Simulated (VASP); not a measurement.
Here is a VASP 6.6.1 calculation.

The input INCAR:

```
SYSTEM = CdSe
PREC = Accurate ; ENCUT = 500
EDIFF = 1E-6 ; ISMEAR = -1
SIGMA = 0.05 ; LREAL = .FALSE.
LASPH = .TRUE. ; NELM = 120
ALGO = Normal ; ISIF = 2
LWAVE = .FALSE. ; LCHARG = .FALSE.
GGA = PE ; NBANDS = 16
GGA_COMPAT = .FALSE.
```

File KPOINTS:

```
regular mesh
0
G
  9 9 9
  0 0 0
```

Contents of POSCAR:

```
CdSe
1.0
    0.0000000000      3.0702711986      3.0702711986
    3.0702711986      0.0000000000      3.0702711986
    3.0702711986      3.0702711986      0.0000000000
Cd Se
1 1
Direct
    0.0000000000      0.0000000000      0.0000000000
    0.7500000000      0.7500000000      0.7500000000
```

Potentials or basis: VASP PAW PBE potentials, release 64 (Cd, Se).

Command:

```bash
$ cat potpaw_PBE.64/Cd/POTCAR potpaw_PBE.64/Se/POTCAR > POTCAR
$ mpirun -np 1 vasp_std > vasp.out
```

(1) What does it give for the pressure?

(2) Estimate the band gap on the k mesh.

## Answers

(1) 1.6 GPa.

(2) 0.55 eV.

Caveat: semilocal functionals underestimate gaps, and a narrow one can read as zero.

Run time: the PBE single point behind this (2 atoms in its input) took 38 s (wall time) on one MPI rank of Intel Xeon 8259CL. The host was shared with other jobs, which can slow a run.
